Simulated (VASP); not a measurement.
# MgSiH2O4 (Pm) in VASP: single point with PBE

Aim: the single point of MgSiH2O4 with PBE.

Everything below comes from runs of VASP 6.6.1. Logs are shortened: lines on timing, memory, paths and dates and some standing lists are left out, and cuts for length are marked.

### Step 1. The cell of the first run

Symmetry: Pm, No. 6, monoclinic system. Conventional cell: a = 4.353 Å, b = 2.860 Å, c = 4.812 Å, α = 90.00°, β = 93.40°, γ = 90.00°. Mg (site symmetry m) has 6 O at 1.99 to 2.21 Å and 4 H at 2.40 to 2.51 Å within 2.6 Å. Within 2.6 Å of Si (site symmetry m) lie 6 O at 1.70 to 1.95 Å and 4 H at 2.31 to 2.50 Å. H (site symmetry m) has 1 O at 1.03 Å within 1.4 Å. Within 1.4 Å of H (site symmetry m) lie 1 O at 1.03 Å. O (site symmetry m) has 1 H at 1.57 Å and 1 Si at 1.70 Å and 2 Mg at 1.99 Å within 2.1 Å. Within 1.4 Å of O (site symmetry m) lie 1 H at 1.03 Å. Within 1.4 Å of O (site symmetry m) lie 1 H at 1.03 Å. Within 2.0 Å of O (site symmetry m) lie 1 H at 1.51 Å and 2 Si at 1.82 Å.

### Step 2. Single point, PBE

INCAR reads:

```
SYSTEM = MgSiH2O4
PREC = Accurate
ENCUT = 840
EDIFF = 1E-6
ISMEAR = 0
SIGMA = 0.02
LREAL = .FALSE.
LASPH = .TRUE.
NELM = 120
ALGO = Normal
ISIF = 2
LWAVE = .FALSE.
LCHARG = .FALSE.
GGA = PE
NBANDS = 30
GGA_COMPAT = .FALSE.
```

KPOINTS reads:

```
regular mesh
0
G
  6 8 6
  0 0 0
```

POSCAR reads:

```
MgSiH2O4
1.0
    4.3534271273      0.0000000000     -0.0018932951
    0.0000000000      2.8598942908      0.0000000000
   -0.2831645168      0.0000000000      4.8037824448
Mg Si H O
1 1 2 4
Direct
    0.5019773135      0.5000000000      0.4718845255
    0.0017276481      0.0000000000      0.0056263382
    0.9746116579      0.0000000000      0.5238258261
    0.4579029213      0.5000000000      0.9672968843
    0.2299521411      0.0000000000      0.3057095534
    0.2475728674      0.5000000000      0.8558984609
    0.8014182441      0.0000000000      0.6612700745
    0.7763372067      0.5000000000      0.1082873372
```

Potentials or basis: VASP PAW PBE potentials, release 64 (Mg_sv, Si, H, O).

On the command line:

```bash
cat potpaw_PBE.64/Mg_sv/POTCAR potpaw_PBE.64/Si/POTCAR potpaw_PBE.64/H/POTCAR potpaw_PBE.64/O/POTCAR > POTCAR
mpirun -np 1 vasp_std > vasp.out
```

OUTCAR:

```text
SYSTEM = MgSiH2O4
   PREC = Accurate
   ENCUT = 840
   EDIFF = 1E-6
   ISMEAR = 0
   LREAL = .FALSE.
   LASPH = .TRUE.
   NELM = 120
   ISIF = 2
   GGA = PE

 ion  position               nearest neighbor table
   1  0.502  0.500  0.472-   5 1.99   5 1.99   7 2.11   7 2.11
   2  0.002  0.000  0.006-   5 1.70   8 1.82   8 1.82   7 1.83   6 1.95   6 1.95
   3  0.975  0.000  0.524-   7 1.03
   4  0.458  0.500  0.967-   6 1.03
   5  0.230  0.000  0.306-   2 1.70   1 1.99   1 1.99
   6  0.248  0.500  0.856-   4 1.03   2 1.95   2 1.95
   7  0.801  0.000  0.661-   3 1.03   2 1.83   1 2.11   1 2.11
   8  0.776  0.500  0.108-   2 1.82   2 1.82

  LATTYP: Found a simple monoclinic cell.
 ALAT       =     4.3534275390
 B/A-ratio  =     0.6569293425
 C/A-ratio  =     1.1053637381
 COS(beta)  =    -0.0592781535

  Lattice vectors:

 A1 = (   4.3534271273,   0.0000000000,  -0.0018932951)
 A2 = (   0.0000000000,   2.8598942908,   0.0000000000)
 A3 = (  -0.2831645168,   0.0000000000,   4.8037824448)

Analysis of symmetry for initial positions (statically):
=====================================================================
 Subroutine PRICEL returns:
 Original cell was already a primitive cell.

 Routine SETGRP: Setting up the symmetry group for a
 simple monoclinic supercell.

 Subroutine GETGRP returns: Found  2 space group operations
 (whereof  2 operations were pure point group operations)
 out of a pool of  4 trial point group operations.

The static configuration has the point symmetry C_1h.

Analysis of symmetry for dynamics (positions and initial velocities):
=====================================================================
 Subroutine PRICEL returns:
 Original cell was already a primitive cell.

 Routine SETGRP: Setting up the symmetry group for a
 simple monoclinic supercell.

 Subroutine GETGRP returns: Found  2 space group operations
 (whereof  2 operations were pure point group operations)
 out of a pool of  4 trial point group operations.

The dynamic configuration has the point symmetry C_1h.

 Subroutine INISYM returns: Found  2 space group operations
 (whereof  2 operations are pure point group operations),
 and found     1 'primitive' translations

----------------------------------------------------------------------------------------

                                     Primitive cell

  volume of cell :      59.8072

  direct lattice vectors                    reciprocal lattice vectors
     4.353427127  0.000000000 -0.001893295     0.229709975  0.000000000  0.013540520
     0.000000000  2.859894291  0.000000000     0.000000000  0.349663274  0.000000000
    -0.283164517  0.000000000  4.803782445     0.000090535  0.000000000  0.208174631

  length of vectors
     4.353427539  2.859894291  4.812120938     0.230108710  0.349663274  0.208174650

  position of ions in fractional coordinates (direct lattice)
     0.501977313  0.500000000  0.471884526
     0.001727648  0.000000000  0.005626338
     0.974611658  0.000000000  0.523825826
     0.457902921  0.500000000  0.967296884
     0.229952141  0.000000000  0.305709553
     0.247572867  0.500000000  0.855898461
     0.801418244  0.000000000  0.661270075
     0.776337207  0.500000000  0.108287337

  ion indices of the primitive-cell ions
   primitive index   ion index
                 1           1
                 2           2
                 3           3
                 4           4
                 5           5
                 6           6
                 7           7
                 8           8

----------------------------------------------------------------------------------------

 KPOINTS: regular mesh

Automatic generation of k-mesh.
 Grid dimensions read from file:
 generate k-points for:    6    8    6

 Generating k-lattice:

  Cartesian coordinates                     Fractional coordinates (reciprocal lattice)
     0.038284996  0.000000000  0.002256753     0.166666667  0.000000000  0.000000000
     0.000000000  0.043707909  0.000000000     0.000000000  0.125000000  0.000000000
     0.000015089  0.000000000  0.034695772     0.000000000  0.000000000  0.166666667

  Length of vectors
     0.038351452  0.043707909  0.034695775

  Shift w.r.t. Gamma in fractional coordinates (k-lattice)
     0.000000000  0.000000000  0.000000000

 Subroutine IBZKPT returns following result:
 ===========================================

 Found    100 irreducible k-points:

 Following reciprocal coordinates:
            Coordinates               Weight
  0.000000  0.000000  0.000000      1.000000
  0.166667  0.000000  0.000000      2.000000
  0.333333  0.000000  0.000000      2.000000
  0.500000  0.000000  0.000000      1.000000
  0.000000  0.125000  0.000000      2.000000
  0.166667  0.125000  0.000000      4.000000
[... 16 lines left out ...]
  0.333333  0.000000  0.166667      2.000000
  0.500000  0.000000  0.166667      2.000000
 [... further k-points ...]
   k-points           NKPTS =    100   k-points in BZ     NKDIM =    100   number of bands    NBANDS=     30
   number of dos      NEDOS =    301   number of ions     NIONS =      8
   total plane-waves  NPLWV =  56448
   dimension x,y,z NGX =    42 NGY =   28 NGZ =   48
   dimension x,y,z NGXF=    84 NGYF=   56 NGZF=   96
   ions per type =               1   1   2   4
   NGX,Y,Z   is equivalent  to a cutoff of  16.04, 16.28, 16.58 a.u.
   NGXF,Y,Z  is equivalent  to a cutoff of  32.08, 32.55, 33.17 a.u.
 SYSTEM =  MgSiH2O4
   PREC   = accura    normal or accurate (medium, high low for compatibility)
   ISTART =      0    job   : 0-new  1-cont  2-samecut
   ICHARG =      2    charge: 1-file 2-atom 10-const
   ISPIN  =      1    spin polarized calculation?
   LNONCOLLINEAR =      F non collinear calculations
   LSORBIT =      F    spin-orbit coupling
   LASPH  =      T    aspherical Exc in radial PAW
   ENCUT  =  840.0 eV  61.74 Ry    7.86 a.u.  10.29  6.76 11.37*2*pi/ulx,y,z
   NELM   =    120;   NELMIN=  2; NELMDL= -5     # of ELM steps
   EDIFF  = 0.1E-05   stopping-criterion for ELM
   LREAL  =      F    real-space projection
   EDIFFG = 0.1E-04   stopping-criterion for IOM
   NSW    =      0    number of steps for IOM
   IBRION =     -1    ionic relax: 0-MD 1-quasi-New 2-CG
   NFREE  =      0    steps in history (QN), initial steepest desc. (CG)
   ISIF   =      2    stress and relaxation
   ISYM   =      2    0-nonsym 1-usesym 2-fastsym
   POTIM  = 0.5000    time-step for ionic-motion
   TEBEG  =    0.0;   TEEND  =   0.0 temperature during run
   PSTRESS=    0.0 pullay stress
   NELECT =      40.0000    total number of electrons
   NUPDOWN=      -1.0000    fix difference up-down
   EMIN   =  10.00;   EMAX   =-10.00  energy-range for DOS
   EFERMI =   0.00;   METHOD = LEGACY
   ISMEAR =     0;   SIGMA  =   0.02  broadening in eV -4-tet -1-fermi 0-gaus
   EFERMI_NEDOS =   21; number of points for ismear=-14 and -15
   IALGO  =     38    algorithm
   IMIX   =      4    mixing-type and parameters
     AMIX     =   0.40;   BMIX     =  1.00
     AMIX_MAG =   1.60;   BMIX_MAG =  1.00
  volume/ion in A,a.u.               =       7.48        50.45
  Fermi-wavevector in a.u.,A,eV,Ry     =   1.431672  2.705469 27.887672  2.049686
  Thomas-Fermi vector in A             =   2.551383
   LORBIT       =      0    0 simple, 1 ext, 2 COOP (PROOUT), +10 PAW based schemes
   GGA     = PE    functional components
   LHFCALC =     F    Hartree Fock is set to
   AEXX    =    0.0000 exact exchange contribution
   IVDW    =     0    specifies the selected vdW correction
   LEPSILON=     F    determine dielectric tensor
   LRPA    =     F    only Hartree local field effects (RPA)
 non-spin polarized calculation
 Gauss-broadening in eV      SIGMA  =   0.02
  energy-cutoff  :      840.00
  volume of cell :       59.81
 maximum number of plane-waves:      3340
 NGX is ok and might be reduce to    42

 number of electron      40.0000009 magnetization

 Free energy of the ion-electron system (eV)
  ---------------------------------------------------
  ext. energy  EPLUGINS =         0.00000000
  ---------------------------------------------------
  free energy    TOTEN  =       -49.71047637 eV

  energy without entropy =      -49.71047637  energy(sigma->0) =      -49.71047637

 E-fermi :   3.9908     XC(G=0): -11.1787

 val. band max:        3.8168341509   @ k =   0.0000   0.0000   0.5000
 cond. band min:       8.5693125738   @ k =   0.0000   0.0000   0.0000
 fundamental gap:      4.7524784230
 Fermi energy:         3.9907636454

 k-point     1 :       0.0000    0.0000    0.0000
  band No.  band energies     occupation
      1     -68.6692      2.00000
      2     -35.4609      2.00000
      3     -35.4187      2.00000
      4     -35.3914      2.00000
      5     -16.5667      2.00000
      6     -14.3674      2.00000
[... 22 lines left out ...]
     29      17.3372      0.00000
     30      19.5550      0.00000

 k-point     2 :       0.1667    0.0000    0.0000
  band No.  band energies     occupation
      1     -68.6692      2.00000
      2     -35.4609      2.00000
      3     -35.4187      2.00000
      4     -35.3915      2.00000
      5     -16.4612      2.00000
      6     -14.4613      2.00000
[... 22 lines left out ...]
     29      17.2910      0.00000
     30      19.3107      0.00000

 k-point     3 :       0.3333    0.0000    0.0000
  band No.  band energies     occupation
      1     -68.6692      2.00000
      2     -35.4610      2.00000
      3     -35.4187      2.00000
      4     -35.3917      2.00000
      5     -16.1869      2.00000
      6     -14.7596      2.00000
[... 22 lines left out ...]
     29      17.7136      0.00000
     30      19.0174      0.00000

 k-point     4 :       0.5000    0.0000    0.0000
  band No.  band energies     occupation
      1     -68.6692      2.00000
      2     -35.4610      2.00000
      3     -35.4187      2.00000
      4     -35.3919      2.00000
      5     -15.9775      2.00000
      6     -15.0014      2.00000
[... 22 lines left out ...]
     29      17.9040      0.00000
     30      18.7994      0.00000

 k-point     5 :       0.0000    0.1250    0.0000
  band No.  band energies     occupation
      1     -68.6685      2.00000
      2     -35.4600      2.00000
      3     -35.4286      2.00000
      4     -35.3896      2.00000
      5     -16.4295      2.00000
      6     -14.3532      2.00000
[... 22 lines left out ...]
     29      17.7157      0.00000
     30      19.3430      0.00000
[... 526 lines left out ...]
     29      17.4223      0.00000
     30      19.1503      0.00000

 k-point    22 :       0.1667    0.0000    0.1667
  band No.  band energies     occupation
      1     -68.6692      2.00000
      2     -35.4610      2.00000
      3     -35.4187      2.00000
      4     -35.3915      2.00000
      5     -16.3963      2.00000
      6     -14.5443      2.00000
[... 22 lines left out ...]
     29      17.3757      0.00000
     30      19.0456      0.00000

 k-point    23 :       0.3333    0.0000    0.1667
  band No.  band energies     occupation
      1     -68.6692      2.00000
      2     -35.4610      2.00000
      3     -35.4187      2.00000
      4     -35.3917      2.00000
      5     -16.1219      2.00000
      6     -14.7736      2.00000
[... 22 lines left out ...]
     29      17.7394      0.00000
     30      18.7865      0.00000

 k-point    24 :       0.5000    0.0000    0.1667
  band No.  band energies     occupation
      1     -68.6692      2.00000
      2     -35.4611      2.00000
      3     -35.4187      2.00000
      4     -35.3919      2.00000
      5     -15.9267      2.00000
      6     -14.9730      2.00000
[... 22 lines left out ...]
     29      17.9412      0.00000
     30      18.3027      0.00000

 [... further k-points ...]
[... 5 lines left out ...]
  --------------------------------------------------------------------------------------
  -------------------------------------------------------------------------------------
  Total        0.0850734      0.0564095      0.0491652      0.0000000      0.0000000      0.0391921
  in kB        2.2790350      1.5111570      1.3170893      0.0000000      0.0000000      1.0499176
  external PRESSURE =       1.7024271 kB  Pullay stress =       0.0000000 kB

 VOLUME and BASIS-vectors are now :
 -----------------------------------------------------------------------------
  energy-cutoff  :      840.00
  volume of cell :       59.81
      direct lattice vectors                 reciprocal lattice vectors
     4.353427127  0.000000000 -0.001893295     0.229709975  0.000000000  0.013540520
     0.000000000  2.859894291  0.000000000     0.000000000  0.349663274  0.000000000
    -0.283164517  0.000000000  4.803782445     0.000090535  0.000000000  0.208174631

 POSITION                                       TOTAL-FORCE (eV/Angst)
 -----------------------------------------------------------------------------------
      2.05170      1.42995      2.26588         0.001839      0.000000      0.014115
      0.00593      0.00000      0.02702        -0.021046      0.000000     -0.042957
      4.09457      0.00000      2.51450         0.054702      0.000000     -0.049028
      1.71954      1.42995      4.64582         0.073137      0.000000      0.032341
      0.91451      0.00000      1.46813        -0.010785      0.000000      0.016887
      0.83543      1.42995      4.11108        -0.045939      0.000000     -0.007061
      3.30167      0.00000      3.17508        -0.020681      0.000000      0.038618
      3.34906      1.42995      0.51872        -0.031227      0.000000     -0.002915
 -----------------------------------------------------------------------------------
    total drift:                               -0.000572      0.000000      0.000494

  FREE ENERGIE OF THE ION-ELECTRON SYSTEM (eV)
  ---------------------------------------------------
  free  energy   TOTEN  =       -49.7104763722 eV

  energy  without entropy=      -49.7104763722  energy(sigma->0) =      -49.71047637
```

It took 5.3 min on 1 thread of Intel Xeon Platinum 8175M at 2.50GHz (Skylake/Cascade Lake), shared host; peak memory 0.46 GiB.

Results:

- Free energy: -49.7105 eV
- Pressure: 0.2 GPa
- Largest force: 0.080 eV/Å
- Band gap on the k mesh: 4.75 eV (least direct gap 4.77 eV)

Forces in eV/Å, atoms in the order of the input:
```
Mg   0.002  0.000  0.014
Si  -0.021  0.000 -0.043
H    0.055  0.000 -0.049
H    0.073  0.000  0.032
O   -0.011  0.000  0.017
O   -0.046  0.000 -0.007
O   -0.021  0.000  0.039
O   -0.031  0.000 -0.003
```

A k mesh can miss the band edges.
